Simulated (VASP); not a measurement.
# B3C (Pm-3m) in VASP: a series of runs

The runs below take B3C through single point, with PBE.

Program: VASP 6.6.1. These are calculated values, not measurements. Logs are shortened: lines on timing, memory, paths and dates and some standing lists are left out, and cuts for length are marked.

**1. The cell of the first run**

Symmetry: Pm-3m, No. 221, cubic system. The conventional cell has a = 3.386 Å, b = 3.386 Å, c = 3.386 Å, α = 90.00°, β = 90.00°, γ = 90.00°. Within 3.2 Å of B (site symmetry 4/mmm) lie 8 B at 2.39 Å and 4 C at 2.39 Å. Within 3.2 Å of C (site symmetry m-3m) lie 12 B at 2.39 Å.

The cell was generated, and may not be a known phase.

**2. Single point, PBE**

File INCAR:

```
  PREC = Accurate
  ENCUT = 600
  EDIFF = 1E-6
  ISMEAR = 0
  SIGMA = 0.1
  LREAL = False
  LASPH = True
  NELM = 120
  ALGO = Normal
  ISIF = 2
  LWAVE = False
  LCHARG = False
  GGA = PE
  NBANDS = 14
  GGA_COMPAT = False
```

File KPOINTS:

```
regular mesh
0
Gamma
  6 6 6
```

File POSCAR:

```
B3C
1.0
    3.3861193300      0.0000000000      0.0000000000
    0.0000000000      3.3861193300      0.0000000000
    0.0000000000      0.0000000000      3.3861193300
B C
3 1
Direct
    0.5000000000      0.0000000000      0.0000000000
    0.0000000000      0.5000000000      0.0000000000
    0.0000000000      0.0000000000      0.5000000000
    0.5000000000      0.5000000000      0.5000000000
```

Potentials or basis: VASP PAW PBE potentials, release 64 (B, C).

The run is started by

```sh
$ cat potpaw_PBE.64/B/POTCAR potpaw_PBE.64/C/POTCAR > POTCAR
$ mpirun -np 1 vasp_std > vasp.out
```

OUTCAR:

```text
PREC = Accurate
   ENCUT = 600
   EDIFF = 1E-6
   ISMEAR = 0
   LREAL = False
   LASPH = True
   NELM = 120
   ISIF = 2
   GGA = PE

 ion  position               nearest neighbor table
   1  0.500  0.000  0.000-
   2  0.000  0.500  0.000-
   3  0.000  0.000  0.500-
   4  0.500  0.500  0.500-

  LATTYP: Found a simple cubic cell.
 ALAT       =     3.3861193300

  Lattice vectors:

 A1 = (   3.3861193300,   0.0000000000,   0.0000000000)
 A2 = (   0.0000000000,   3.3861193300,   0.0000000000)
 A3 = (   0.0000000000,   0.0000000000,   3.3861193300)

Analysis of symmetry for initial positions (statically):
=====================================================================
 Subroutine PRICEL returns:
 Original cell was already a primitive cell.

 Routine SETGRP: Setting up the symmetry group for a
 simple cubic supercell.

 Subroutine GETGRP returns: Found 48 space group operations
 (whereof 48 operations were pure point group operations)
 out of a pool of 48 trial point group operations.

The static configuration has the point symmetry O_h .

Analysis of symmetry for dynamics (positions and initial velocities):
=====================================================================
 Subroutine PRICEL returns:
 Original cell was already a primitive cell.

 Routine SETGRP: Setting up the symmetry group for a
 simple cubic supercell.

 Subroutine GETGRP returns: Found 48 space group operations
 (whereof 48 operations were pure point group operations)
 out of a pool of 48 trial point group operations.

The dynamic configuration has the point symmetry O_h .

 Subroutine INISYM returns: Found 48 space group operations
 (whereof 48 operations are pure point group operations),
 and found     1 'primitive' translations

----------------------------------------------------------------------------------------

                                     Primitive cell

  volume of cell :      38.8246

  direct lattice vectors                    reciprocal lattice vectors
     3.386119330  0.000000000  0.000000000     0.295323319  0.000000000  0.000000000
     0.000000000  3.386119330  0.000000000     0.000000000  0.295323319  0.000000000
     0.000000000  0.000000000  3.386119330     0.000000000  0.000000000  0.295323319

  length of vectors
     3.386119330  3.386119330  3.386119330     0.295323319  0.295323319  0.295323319

  position of ions in fractional coordinates (direct lattice)
     0.500000000  0.000000000  0.000000000
     0.000000000  0.500000000  0.000000000
     0.000000000  0.000000000  0.500000000
     0.500000000  0.500000000  0.500000000

  ion indices of the primitive-cell ions
   primitive index   ion index
                 1           1
                 2           2
                 3           3
                 4           4

----------------------------------------------------------------------------------------

 KPOINTS: regular mesh

Automatic generation of k-mesh.
 Grid dimensions read from file:
 generate k-points for:    6    6    6

 Generating k-lattice:

  Cartesian coordinates                     Fractional coordinates (reciprocal lattice)
     0.049220553  0.000000000  0.000000000     0.166666667  0.000000000  0.000000000
     0.000000000  0.049220553  0.000000000     0.000000000  0.166666667  0.000000000
     0.000000000  0.000000000  0.049220553     0.000000000  0.000000000  0.166666667

  Length of vectors
     0.049220553  0.049220553  0.049220553

  Shift w.r.t. Gamma in fractional coordinates (k-lattice)
     0.000000000  0.000000000  0.000000000

 Subroutine IBZKPT returns following result:
 ===========================================

 Found     20 irreducible k-points:

 Following reciprocal coordinates:
            Coordinates               Weight
  0.000000  0.000000  0.000000      1.000000
  0.166667  0.000000  0.000000      6.000000
  0.333333  0.000000  0.000000      6.000000
  0.500000  0.000000  0.000000      3.000000
  0.166667  0.166667  0.000000     12.000000
  0.333333  0.166667  0.000000     24.000000
[... 12 lines left out ...]
  0.500000  0.500000  0.333333      6.000000
  0.500000  0.500000  0.500000      1.000000
   k-points           NKPTS =     20   k-points in BZ     NKDIM =     20   number of bands    NBANDS=     14
   number of dos      NEDOS =    301   number of ions     NIONS =      4
   total plane-waves  NPLWV =  21952
   dimension x,y,z NGX =    28 NGY =   28 NGZ =   28
   dimension x,y,z NGXF=    56 NGYF=   56 NGZF=   56
   ions per type =               3   1
   NGX,Y,Z   is equivalent  to a cutoff of  13.75, 13.75, 13.75 a.u.
   NGXF,Y,Z  is equivalent  to a cutoff of  27.49, 27.49, 27.49 a.u.
 SYSTEM =  unknown system
   PREC   = accura    normal or accurate (medium, high low for compatibility)
   ISTART =      0    job   : 0-new  1-cont  2-samecut
   ICHARG =      2    charge: 1-file 2-atom 10-const
   ISPIN  =      1    spin polarized calculation?
   LNONCOLLINEAR =      F non collinear calculations
   LSORBIT =      F    spin-orbit coupling
   LASPH  =      T    aspherical Exc in radial PAW
   ENCUT  =  600.0 eV  44.10 Ry    6.64 a.u.   6.76  6.76  6.76*2*pi/ulx,y,z
   NELM   =    120;   NELMIN=  2; NELMDL= -5     # of ELM steps
   EDIFF  = 0.1E-05   stopping-criterion for ELM
   LREAL  =      F    real-space projection
   EDIFFG = 0.1E-04   stopping-criterion for IOM
   NSW    =      0    number of steps for IOM
   IBRION =     -1    ionic relax: 0-MD 1-quasi-New 2-CG
   NFREE  =      0    steps in history (QN), initial steepest desc. (CG)
   ISIF   =      2    stress and relaxation
   ISYM   =      2    0-nonsym 1-usesym 2-fastsym
   POTIM  = 0.5000    time-step for ionic-motion
   TEBEG  =    0.0;   TEEND  =   0.0 temperature during run
   PSTRESS=    0.0 pullay stress
   NELECT =      13.0000    total number of electrons
   NUPDOWN=      -1.0000    fix difference up-down
   EMIN   =  10.00;   EMAX   =-10.00  energy-range for DOS
   EFERMI =   0.00;   METHOD = LEGACY
   ISMEAR =     0;   SIGMA  =   0.10  broadening in eV -4-tet -1-fermi 0-gaus
   EFERMI_NEDOS =   21; number of points for ismear=-14 and -15
   IALGO  =     38    algorithm
   IMIX   =      4    mixing-type and parameters
     AMIX     =   0.40;   BMIX     =  1.00
     AMIX_MAG =   1.60;   BMIX_MAG =  1.00
  volume/ion in A,a.u.               =       9.71        65.50
  Fermi-wavevector in a.u.,A,eV,Ry     =   1.136808  2.148255 17.583242  1.292332
  Thomas-Fermi vector in A             =   2.273513
   LORBIT       =      0    0 simple, 1 ext, 2 COOP (PROOUT), +10 PAW based schemes
   GGA     = PE    functional components
   LHFCALC =     F    Hartree Fock is set to
   AEXX    =    0.0000 exact exchange contribution
   IVDW    =     0    specifies the selected vdW correction
   LEPSILON=     F    determine dielectric tensor
   LRPA    =     F    only Hartree local field effects (RPA)
 non-spin polarized calculation
 Gauss-broadening in eV      SIGMA  =   0.10
  energy-cutoff  :      600.00
  volume of cell :       38.82
 maximum number of plane-waves:      1328
 NGX is ok and might be reduce to    28

 number of electron      13.0000001 magnetization

 Free energy of the ion-electron system (eV)
  ---------------------------------------------------
  ext. energy  EPLUGINS =         0.00000000
  ---------------------------------------------------
  free energy    TOTEN  =       -17.85861383 eV

  energy without entropy =      -17.84312205  energy(sigma->0) =      -17.85086794

 E-fermi :   5.0513     XC(G=0): -11.1101

 val. band max:        5.0473064414   @ k =   0.5000   0.0000   0.0000
 cond. band min:       5.0890374461   @ k =   0.3333   0.3333   0.3333
 fundamental gap:      0.0417310047
 Fermi energy:         5.0512700677

 k-point     1 :       0.0000    0.0000    0.0000
  band No.  band energies     occupation
      1      -9.5214      2.00000
      2      -0.0982      2.00000
      3       0.4087      2.00000
      4       0.4087      2.00000
      5       0.4087      2.00000
      6       3.8806      2.00000
      7       3.8806      2.00000
      8       7.6343      0.00000
      9       7.6343      0.00000
     10       7.6343      0.00000
     11       9.3916      0.00000
     12       9.3916      0.00000
     13       9.3916      0.00000
     14      14.2457      0.00000

 k-point     2 :       0.1667    0.0000    0.0000
  band No.  band energies     occupation
      1      -9.2306      2.00000
      2      -2.1516      2.00000
      3       0.7205      2.00000
      4       0.7205      2.00000
      5       1.1594      2.00000
      6       4.1037      2.00000
      7       5.6441      0.00000
      8       7.0147      0.00000
      9       7.0416      0.00000
     10       7.0416      0.00000
     11       8.7250      0.00000
     12       9.1317      0.00000
     13       9.1317      0.00000
     14      13.6788      0.00000

 k-point     3 :       0.3333    0.0000    0.0000
  band No.  band energies     occupation
      1      -8.3899      2.00000
      2      -4.5375      2.00000
      3       1.6299      2.00000
      4       1.6299      2.00000
      5       1.7543      2.00000
      6       4.7526      1.99998
      7       5.2305      0.01124
      8       5.2305      0.01124
      9       5.7072      0.00000
     10       7.3549      0.00000
     11       8.7116      0.00000
     12       9.5225      0.00000
     13       9.5225      0.00000
     14      12.4890      0.00000

 k-point     4 :       0.5000    0.0000    0.0000
  band No.  band energies     occupation
      1      -7.4918      2.00000
      2      -5.9804      2.00000
      3       2.1253      2.00000
      4       2.7117      2.00000
      5       2.7117      2.00000
      6       3.7225      2.00000
      7       3.7225      2.00000
      8       5.0473      1.04470
      9       5.5052      0.00000
     10       6.2970      0.00000
     11      10.0628      0.00000
     12      10.0628      0.00000
     13      10.9836      0.00000
     14      11.5634      0.00000

 k-point     5 :       0.1667    0.1667    0.0000
  band No.  band energies     occupation
      1      -8.9408      2.00000
      2      -2.2855      2.00000
      3      -1.1648      2.00000
      4       1.0303      2.00000
      5       2.2735      2.00000
      6       5.0915      0.56893
      7       5.4233      0.00000
      8       6.0982      0.00000
      9       6.9304      0.00000
     10       7.8966      0.00000
     11       8.2055      0.00000
[... 208 lines left out ...]
 k-point    18 :       0.5000    0.3333    0.3333
  band No.  band energies     occupation
      1      -5.4998      2.00000
      2      -3.5813      2.00000
      3      -1.3863      2.00000
      4      -0.6917      2.00000
      5      -0.5254      2.00000
      6       0.5888      2.00000
      7       2.8232      2.00000
      8       3.5434      2.00000
      9       9.0007      0.00000
     10      10.1470      0.00000
     11      10.1622      0.00000
     12      11.4985      0.00000
     13      12.5488      0.00000
     14      12.8042      0.00000

 k-point    19 :       0.5000    0.5000    0.3333
  band No.  band energies     occupation
      1      -4.9023      2.00000
      2      -2.2152      2.00000
      3      -2.2152      2.00000
      4      -2.0418      2.00000
      5      -0.2391      2.00000
      6       1.5455      2.00000
      7       1.5455      2.00000
      8       1.6599      2.00000
      9       9.7307      0.00000
     10      10.3994      0.00000
     11      10.3994      0.00000
     12      12.4668      0.00000
     13      12.8071      0.00000
     14      12.8071      0.00000

 k-point    20 :       0.5000    0.5000    0.5000
  band No.  band energies     occupation
      1      -4.3673      2.00000
      2      -1.3062      2.00000
      3      -1.3062      2.00000
      4      -1.3062      2.00000
      5      -1.0297      2.00000
      6       0.0966      2.00000
      7       0.0966      2.00000
      8       0.0966      2.00000
      9      10.6298      0.00000
     10      10.6298      0.00000
     11      10.6298      0.00000
     12      13.3927      0.00000
     13      13.3927      0.00000
     14      13.4792      0.00000

------------------------ aborting loop because EDIFF is reached ----------------------------------------

  FORCE on cell =-STRESS in cart. coord.  units (eV):
  Direction    XX          YY          ZZ          XY          YZ          ZX
  --------------------------------------------------------------------------------------
  -------------------------------------------------------------------------------------
  Total       -9.5926220     -9.5926220     -9.5926220     -0.0000000      0.0000000      0.0000000
  in kB     -395.8595594   -395.8595594   -395.8595594     -0.0000000      0.0000000      0.0000000
  external PRESSURE =    -395.8595594 kB  Pullay stress =       0.0000000 kB

 VOLUME and BASIS-vectors are now :
 -----------------------------------------------------------------------------
  energy-cutoff  :      600.00
  volume of cell :       38.82
      direct lattice vectors                 reciprocal lattice vectors
     3.386119330  0.000000000  0.000000000     0.295323319  0.000000000  0.000000000
     0.000000000  3.386119330  0.000000000     0.000000000  0.295323319  0.000000000
     0.000000000  0.000000000  3.386119330     0.000000000  0.000000000  0.295323319

 POSITION                                       TOTAL-FORCE (eV/Angst)
 -----------------------------------------------------------------------------------
      1.69306      0.00000      0.00000         0.000000      0.000000      0.000000
      0.00000      1.69306      0.00000         0.000000      0.000000      0.000000
      0.00000      0.00000      1.69306         0.000000      0.000000      0.000000
      1.69306      1.69306      1.69306         0.000000      0.000000      0.000000
 -----------------------------------------------------------------------------------
    total drift:                                0.000000      0.000000      0.000000

  FREE ENERGIE OF THE ION-ELECTRON SYSTEM (eV)
  ---------------------------------------------------
  free  energy   TOTEN  =       -17.8586138284 eV

  energy  without entropy=      -17.8431220514  energy(sigma->0) =      -17.85086794
```

It took 15 s on 1 thread of Intel Xeon 8481C, shared host; peak memory 0.15 GiB.

What came out:

```yaml
Free_energy: -17.8586 eV
Pressure: -39.6 GPa
Band_gap_on_the_k_mesh: zero (an odd number of electrons rules out a gap without spin polarisation)
```

Levels at points of the mesh, in eV from the Fermi level:
```csv
k point,band 3,band 4,band 5,band 6,band 7,band 8,band 9,band 10
"(0.00, 0.00, 0.00)",-4.64,-4.64,-4.64,-1.17,-1.17,2.58,2.58,2.58
"(0.50, 0.00, 0.00)",-2.93,-2.34,-2.34,-1.33,-1.33,0.00,0.45,1.25
"(0.50, 0.50, 0.00)",-8.39,-8.25,-0.65,-0.03,1.39,1.53,1.53,1.75
"(0.50, 0.50, 0.50)",-6.36,-6.36,-6.08,-4.95,-4.95,-4.95,5.58,5.58
```

Caveat: the cell stands under tension; an odd number of electrons without spin polarisation forces a metal; a magnetic or distorted state may lie lower.

(Continued in part 2 of 2.)

The gap in the log of VASP goes by the Fermi energy; the results here count the filled bands.